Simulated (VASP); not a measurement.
# Cr (Fm-3m) in VASP: notebook, part 2 of 2

VASP 6.6.1. The steps go on from the part before.

### 5 Single point, PBEsol

This run uses another cell than the first one, of 11.45 Å³/atom, 0.995 times its volume.

INCAR

```
PREC = Accurate
ENCUT = 520
EDIFF = 1E-6
ISMEAR = 0
SIGMA = 0.1
LREAL = F
LASPH = T
NELM = 100
ALGO = Normal
ISIF = 2
LWAVE = F
LCHARG = F
GGA = PS
NBANDS = 12
```

KPOINTS

```
Automatic mesh
0
Gamma
  26 26 26
```

POSCAR

```
Cr
1.0
    0.0000000000      1.7891333671      1.7891333671
    1.7891333671      0.0000000000      1.7891333671
    1.7891333671      1.7891333671      0.0000000000
Cr
1
Direct
    0.0000000000      0.0000000000      0.0000000000
```

Potentials or basis: VASP PAW PBE potentials, release 64 (Cr_pv).

Command:

```sh
> cat potpaw_PBE.64/Cr_pv/POTCAR > POTCAR
> mpirun -np 1 vasp_std > vasp.out
```

OUTCAR:

```text
PREC = Accurate
   ENCUT = 520
   EDIFF = 1E-6
   ISMEAR = 0
   LREAL = F
   LASPH = T
   NELM = 100
   ISIF = 2
   GGA = PS

 ion  position               nearest neighbor table
   1  0.000  0.000  0.000-

  LATTYP: Found a face centered cubic cell.
 ALAT       =     3.5782667342

  Lattice vectors:

 A1 = (   0.0000000000,   1.7891333671,   1.7891333671)
 A2 = (   1.7891333671,   0.0000000000,   1.7891333671)
 A3 = (   1.7891333671,   1.7891333671,   0.0000000000)

Analysis of symmetry for initial positions (statically):
=====================================================================
 Subroutine PRICEL returns:
 Original cell was already a primitive cell.

 Routine SETGRP: Setting up the symmetry group for a
 face centered cubic supercell.

 Subroutine GETGRP returns: Found 48 space group operations
 (whereof 48 operations were pure point group operations)
 out of a pool of 48 trial point group operations.

The static configuration has the point symmetry O_h .

Analysis of symmetry for dynamics (positions and initial velocities):
=====================================================================
 Subroutine PRICEL returns:
 Original cell was already a primitive cell.

 Routine SETGRP: Setting up the symmetry group for a
 face centered cubic supercell.

 Subroutine GETGRP returns: Found 48 space group operations
 (whereof 48 operations were pure point group operations)
 out of a pool of 48 trial point group operations.

The dynamic configuration has the point symmetry O_h .

 Subroutine INISYM returns: Found 48 space group operations
 (whereof 48 operations are pure point group operations),
 and found     1 'primitive' translations

----------------------------------------------------------------------------------------

                                     Primitive cell

  volume of cell :      11.4540

  direct lattice vectors                    reciprocal lattice vectors
     0.000000000  1.789133367  1.789133367    -0.279464913  0.279464913  0.279464913
     1.789133367  0.000000000  1.789133367     0.279464913 -0.279464913  0.279464913
     1.789133367  1.789133367  0.000000000     0.279464913  0.279464913 -0.279464913

  length of vectors
     2.530216673  2.530216673  2.530216673     0.484047427  0.484047427  0.484047427

  position of ions in fractional coordinates (direct lattice)
     0.000000000  0.000000000  0.000000000

  ion indices of the primitive-cell ions
   primitive index   ion index
                 1           1

----------------------------------------------------------------------------------------

 KPOINTS: Automatic mesh

Automatic generation of k-mesh.
 Grid dimensions read from file:
 generate k-points for:   26   26   26

 Generating k-lattice:

  Cartesian coordinates                     Fractional coordinates (reciprocal lattice)
    -0.010748650  0.010748650  0.010748650     0.038461538  0.000000000  0.000000000
     0.010748650 -0.010748650  0.010748650     0.000000000  0.038461538  0.000000000
     0.010748650  0.010748650 -0.010748650     0.000000000  0.000000000  0.038461538

  Length of vectors
     0.018617209  0.018617209  0.018617209

  Shift w.r.t. Gamma in fractional coordinates (k-lattice)
     0.000000000  0.000000000  0.000000000

 Subroutine IBZKPT returns following result:
 ===========================================

 Found    511 irreducible k-points:

 Following reciprocal coordinates:
            Coordinates               Weight
  0.000000  0.000000  0.000000      1.000000
  0.038462  0.000000  0.000000      8.000000
  0.076923  0.000000  0.000000      8.000000
  0.115385  0.000000  0.000000      8.000000
  0.153846  0.000000  0.000000      8.000000
  0.192308  0.000000  0.000000      8.000000
[... 16 lines left out ...]
  0.346154  0.038462  0.000000     24.000000
  0.384615  0.038462  0.000000     24.000000
 [... further k-points ...]
   k-points           NKPTS =    511   k-points in BZ     NKDIM =    511   number of bands    NBANDS=     12
   number of dos      NEDOS =    301   number of ions     NIONS =      1
   total plane-waves  NPLWV =   8000
   dimension x,y,z NGX =    20 NGY =   20 NGZ =   20
   dimension x,y,z NGXF=    40 NGYF=   40 NGZF=   40
   ions per type =               1
   NGX,Y,Z   is equivalent  to a cutoff of  13.14, 13.14, 13.14 a.u.
   NGXF,Y,Z  is equivalent  to a cutoff of  26.28, 26.28, 26.28 a.u.
 SYSTEM =  unknown system
   PREC   = accura    normal or accurate (medium, high low for compatibility)
   ISTART =      0    job   : 0-new  1-cont  2-samecut
   ICHARG =      2    charge: 1-file 2-atom 10-const
   ISPIN  =      1    spin polarized calculation?
   LNONCOLLINEAR =      F non collinear calculations
   LSORBIT =      F    spin-orbit coupling
   LASPH  =      T    aspherical Exc in radial PAW
   ENCUT  =  520.0 eV  38.22 Ry    6.18 a.u.   4.70  4.70  4.70*2*pi/ulx,y,z
   NELM   =    100;   NELMIN=  2; NELMDL= -5     # of ELM steps
   EDIFF  = 0.1E-05   stopping-criterion for ELM
   LREAL  =      F    real-space projection
   EDIFFG = 0.1E-04   stopping-criterion for IOM
   NSW    =      0    number of steps for IOM
   IBRION =     -1    ionic relax: 0-MD 1-quasi-New 2-CG
   NFREE  =      0    steps in history (QN), initial steepest desc. (CG)
   ISIF   =      2    stress and relaxation
   ISYM   =      2    0-nonsym 1-usesym 2-fastsym
   POTIM  = 0.5000    time-step for ionic-motion
   TEBEG  =    0.0;   TEEND  =   0.0 temperature during run
   PSTRESS=    0.0 pullay stress
   NELECT =      12.0000    total number of electrons
   NUPDOWN=      -1.0000    fix difference up-down
   EMIN   =  10.00;   EMAX   =-10.00  energy-range for DOS
   EFERMI =   0.00;   METHOD = LEGACY
   ISMEAR =     0;   SIGMA  =   0.10  broadening in eV -4-tet -1-fermi 0-gaus
   EFERMI_NEDOS =   21; number of points for ismear=-14 and -15
   IALGO  =     38    algorithm
   IMIX   =      4    mixing-type and parameters
     AMIX     =   0.40;   BMIX     =  1.00
     AMIX_MAG =   1.60;   BMIX_MAG =  1.00
  volume/ion in A,a.u.               =      11.45        77.30
  Fermi-wavevector in a.u.,A,eV,Ry     =   1.662708  3.142062 37.614617  2.764596
  Thomas-Fermi vector in A             =   2.749551
   LORBIT       =      0    0 simple, 1 ext, 2 COOP (PROOUT), +10 PAW based schemes
   GGA     = PS    functional components
   LHFCALC =     F    Hartree Fock is set to
   AEXX    =    0.0000 exact exchange contribution
   IVDW    =     0    specifies the selected vdW correction
   LEPSILON=     F    determine dielectric tensor
   LRPA    =     F    only Hartree local field effects (RPA)
 non-spin polarized calculation
 Gauss-broadening in eV      SIGMA  =   0.10
  energy-cutoff  :      520.00
  volume of cell :       11.45
 maximum number of plane-waves:       331
   NGX =  9   NGY =  9   NGZ =  9

 number of electron      12.0000005 magnetization

 Free energy of the ion-electron system (eV)
  ---------------------------------------------------
  ext. energy  EPLUGINS =         0.00000000
  ---------------------------------------------------
  free energy    TOTEN  =        -9.83741365 eV

  energy without entropy =       -9.82854999  energy(sigma->0) =       -9.83298182

 E-fermi :  10.6728     XC(G=0): -13.8689

 val. band max:       10.6710208355   @ k =   0.4615   0.1538   0.0385
 cond. band min:      10.6737794050   @ k =   0.5000   0.1538   0.0000
 fundamental gap:      0.0027585695
 Fermi energy:        10.6727857123

 k-point     1 :       0.0000    0.0000    0.0000
  band No.  band energies     occupation
      1     -31.4691      2.00000
      2     -31.4691      2.00000
      3     -31.4691      2.00000
      4       3.0367      2.00000
      5      10.2312      2.00000
      6      10.2312      2.00000
      7      10.2312      2.00000
      8      12.0627      0.00000
      9      12.0627      0.00000
     10      18.2293      0.00000
     11      30.7225      0.00000
     12      36.5159      0.00000
[... 331 lines left out ...]
 k-point    24 :       0.3846    0.0385    0.0000
  band No.  band energies     occupation
      1     -32.2821      2.00000
      2     -31.5829      2.00000
      3     -31.5746      2.00000
      4       6.4827      2.00000
      5      10.1389      2.00000
      6      10.2910      2.00000
      7      10.2938      2.00000
      8      12.9288      0.00000
      9      13.0507      0.00000
     10      18.2281      0.00000
     11      22.8276      0.00000
     12      30.2817      0.00000

 [... further k-points ...]

------------------------ aborting loop because EDIFF is reached ----------------------------------------

  FORCE on cell =-STRESS in cart. coord.  units (eV):
  Direction    XX          YY          ZZ          XY          YZ          ZX
  --------------------------------------------------------------------------------------
  -------------------------------------------------------------------------------------
  Total       -0.0373669     -0.0373669     -0.0373669      0.0000000      0.0000000      0.0000000
  in kB       -5.2268457     -5.2268457     -5.2268457      0.0000000      0.0000000      0.0000000
  external PRESSURE =      -5.2268457 kB  Pullay stress =       0.0000000 kB

 VOLUME and BASIS-vectors are now :
 -----------------------------------------------------------------------------
  energy-cutoff  :      520.00
  volume of cell :       11.45
      direct lattice vectors                 reciprocal lattice vectors
     0.000000000  1.789133367  1.789133367    -0.279464913  0.279464913  0.279464913
     1.789133367  0.000000000  1.789133367     0.279464913 -0.279464913  0.279464913
     1.789133367  1.789133367  0.000000000     0.279464913  0.279464913 -0.279464913

 POSITION                                       TOTAL-FORCE (eV/Angst)
 -----------------------------------------------------------------------------------
      0.00000      0.00000      0.00000        -0.000000     -0.000000     -0.000000
 -----------------------------------------------------------------------------------
    total drift:                                0.000000      0.000000      0.000000

  FREE ENERGIE OF THE ION-ELECTRON SYSTEM (eV)
  ---------------------------------------------------
  free  energy   TOTEN  =        -9.8374136499 eV

  energy  without entropy=       -9.8285499899  energy(sigma->0) =       -9.83298182
```

stdout:

```text
POSCAR found type information on POSCAR Cr
 POSCAR found :  1 types and       1 ions
 scaLAPACK will be used
 -----------------------------------------------------------------------------
|                                                                             |
|                                                                             |
|     You enforced a specific xc type in the INCAR file but a different       |
|     I HOPE YOU KNOW WHAT YOU ARE DOING!                                     |
|                                                                             |
 -----------------------------------------------------------------------------

 LDA part: xc-table for (Slater+PW92), standard interpolation
 POSCAR, INCAR and KPOINTS ok, starting setup
 FFT: planning ... GRIDC
 FFT: planning ... GRID_SOFT
 FFT: planning ... GRID
 WAVECAR not read
 entering main loop
```

Run time: 29 s. Hardware: 1 thread of Intel Xeon Platinum 8559C (Emerald Rapids), shared host; peak memory 0.18 GiB.

Results:

- Free energy: -9.8374 eV
- Pressure: -0.5 GPa
- Band gap on the k mesh: zero (band 6 reaches 13.30 eV, above the bottom of band 7 at 10.23 eV)

Levels at points of the mesh, in eV from the Fermi level:
```csv
k point,band 2,band 3,band 4,band 5,band 6,band 7,band 8,band 9,band 10,band 11
"(0.00, 0.00, 0.00)",-42.14,-42.14,-7.64,-0.44,-0.44,-0.44,1.39,1.39,7.56,20.05
"(0.50, 0.00, 0.00)",-42.26,-42.26,-4.05,-0.59,-0.59,0.92,2.68,2.68,7.55,9.81
"(0.50, 0.50, 0.00)",-42.48,-42.48,-4.32,-3.43,2.63,3.03,3.03,3.88,7.55,12.84
```

Caveat: the PAW data sets were made with another functional, which shifts forces and pressure a little; the run has no spin polarisation. Spin polarisation is off, so any magnetic state and its effect on volume and gap are missing.

### 6 Relaxation of cell and atoms, PBEsol

INCAR

```
SYSTEM = Cr
  PREC = Accurate
  ENCUT = 600
  EDIFF = 1E-6
  ISMEAR = 0
  SIGMA = 0.1
  LREAL = .False.
  LASPH = .True.
  NELM = 60
  ALGO = Normal
  ISIF = 3
  LWAVE = .False.
  LCHARG = .False.
  GGA = PS
  IBRION = 2
  NSW = 100
  EDIFFG = -0.01
```

KPOINTS

```
Automatic mesh
0
Gamma
  26 26 26
  0 0 0
```

POSCAR

```
Cr
1.0
    0.0000000000      1.7923094933      1.7923094933
    1.7923094933      0.0000000000      1.7923094933
    1.7923094933      1.7923094933      0.0000000000
Cr
1
Direct
    0.0000000000      0.0000000000      0.0000000000
```

Potentials or basis: VASP PAW PBE potentials, release 64 (Cr_pv).

Command:

```sh
> cat potpaw_PBE.64/Cr_pv/POTCAR > POTCAR
> mpirun -np 1 vasp_std > vasp.out
```

OUTCAR:

```text
SYSTEM = Cr
   PREC = Accurate
   ENCUT = 600
   EDIFF = 1E-6
   ISMEAR = 0
   LREAL = .False.
   LASPH = .True.
   NELM = 60
   ISIF = 3
   GGA = PS
   IBRION = 2
   NSW = 100
   EDIFFG = -0.01

 ion  position               nearest neighbor table
   1  0.000  0.000  0.000-

  LATTYP: Found a face centered cubic cell.
 ALAT       =     3.5846189866

  Lattice vectors:

 A1 = (   0.0000000000,   1.7923094933,   1.7923094933)
 A2 = (   1.7923094933,   0.0000000000,   1.7923094933)
 A3 = (   1.7923094933,   1.7923094933,   0.0000000000)

Analysis of symmetry for initial positions (statically):
[... 249 lines left out ...]

  energy without entropy =       -9.82860539  energy(sigma->0) =       -9.83301764

 E-fermi :  10.7050     XC(G=0): -13.8823

 val. band max:       10.7026646094   @ k =   0.4615   0.1538   0.0385
 cond. band min:      10.7053849213   @ k =   0.5000   0.1538   0.0000
 fundamental gap:      0.0027203119
 Fermi energy:        10.7049765167

 k-point     1 :       0.0000    0.0000    0.0000
  band No.  band energies     occupation
      1     -31.4325      2.00000
      2     -31.4325      2.00000
      3     -31.4325      2.00000
      4       3.0615      2.00000
      5      10.2615      2.00000
      6      10.2615      2.00000
      7      10.2615      2.00000
      8      12.0991      0.00000
      9      12.0991      0.00000
     10      18.2647      0.00000
[... 287 lines left out ...]
 k-point    24 :       0.3846    0.0385    0.0000
  band No.  band energies     occupation
      1     -32.2515      2.00000
      2     -31.5470      2.00000
      3     -31.5387      2.00000
      4       6.5076      2.00000
      5      10.1701      2.00000
      6      10.3238      2.00000
      7      10.3242      2.00000
      8      12.9681      0.00000
      9      13.0904      0.00000
     10      18.2636      0.00000

 [... further k-points ...]
[... 5 lines left out ...]
  --------------------------------------------------------------------------------------
  -------------------------------------------------------------------------------------
  Total       -0.0014262     -0.0014262     -0.0014262      0.0000000      0.0000000      0.0000000
  in kB       -0.1999495     -0.1999495     -0.1999495      0.0000000      0.0000000      0.0000000
  external PRESSURE =      -0.1999495 kB  Pullay stress =       0.0000000 kB
[... 16 lines left out ...]
  FREE ENERGIE OF THE ION-ELECTRON SYSTEM (eV)
  ---------------------------------------------------
  free  energy   TOTEN  =        -9.8374298847 eV

  energy  without entropy=       -9.8286053900  energy(sigma->0) =       -9.83301764

 reached required accuracy - stopping structural energy minimisation
```

CONTCAR:

```text
Cr
   1.00000000000000
    -0.0000000000000000    1.7877625414505340    1.7877625414505340
     1.7877625414505340    0.0000000000000000    1.7877625414505340
     1.7877625414505340    1.7877625414505340   -0.0000000000000000
  Cr
     1
Direct
     0.0000000000000000    0.0000000000000000    0.0000000000000000

  0.00000000E+00  0.00000000E+00  0.00000000E+00
```

Wall time 60 s (1 thread of Intel Xeon Platinum 8559C (Emerald Rapids), shared host); peak memory 0.19 GiB.

Results:

```
Free energy                            : -9.8374 eV
Relaxed volume                         : 11.43 Å³/atom
Relaxed cell                           : a = 2.528 Å, b = 2.528 Å, c = 2.528 Å, α = 60.00°, β = 60.00°, γ = 60.00°
Space group after relaxing (to 0.05 Å) : Fm-3m (No. 225)
Energy gained by relaxing              : 0.5 meV/atom
Ionic steps                            : 3
Pressure after relaxing                : 0.0 GPa
Band gap on the k mesh                 : zero (band 6 reaches 13.34 eV, above the bottom of band 7 at 10.26 eV)
```

The path:
| step | energy change (eV) | largest force (eV/Å) | pressure (GPa) | volume (Å³) |
| --- | --- | --- | --- | --- |
| 1 | 0.0000 | 0.0000 | -1.93 | 11.52 |
| 2 | 0.0009 | 0.0000 | 3.35 | 11.29 |
| 3 | -0.0005 | 0.0000 | -0.02 | 11.43 |

Final structure:
```
Cr
1.0
     0.00000    1.78776    1.78776
     1.78776    0.00000    1.78776
     1.78776    1.78776    0.00000
Cr
1
Direct
  0.00000 0.00000 0.00000
```

Caveat: the PAW data sets were made with another functional, which shifts forces and pressure a little; the run has no spin polarisation.

### 7 Summary

```csv
task,cell,k mesh,cutoff (eV),gap on the mesh (eV),pressure (GPa),relaxed volume (Å³/atom)
single point,"a = 2.535 Å, angles 60.0°, 1 atom",8 × 8 × 8,520,none,-0.5,-
relaxation of cell and atoms,"relaxed from a = 2.602 Å, angles 60.0°, 1 atom",8 × 8 × 8,600,none,-0.4,11.50
single point,"a = 2.530 Å, angles 60.0°, 1 atom",26 × 26 × 26,520,none,-0.5,-
relaxation of cell and atoms,"relaxed from a = 2.535 Å, angles 60.0°, 1 atom",26 × 26 × 26,600,none,0.0,11.43
```

Alike in all rows: level PBEsol; potentials or basis VASP PAW PBE potentials, release 64 (Cr_pv); no spin polarisation; smearing gaussian 0.1 eV.

Caveats: some runs use coarse meshes; the PAW data sets were made with another functional, which shifts forces and pressure a little; the run has no spin polarisation.

Absolute energies hang on the potentials; compare differences alone.
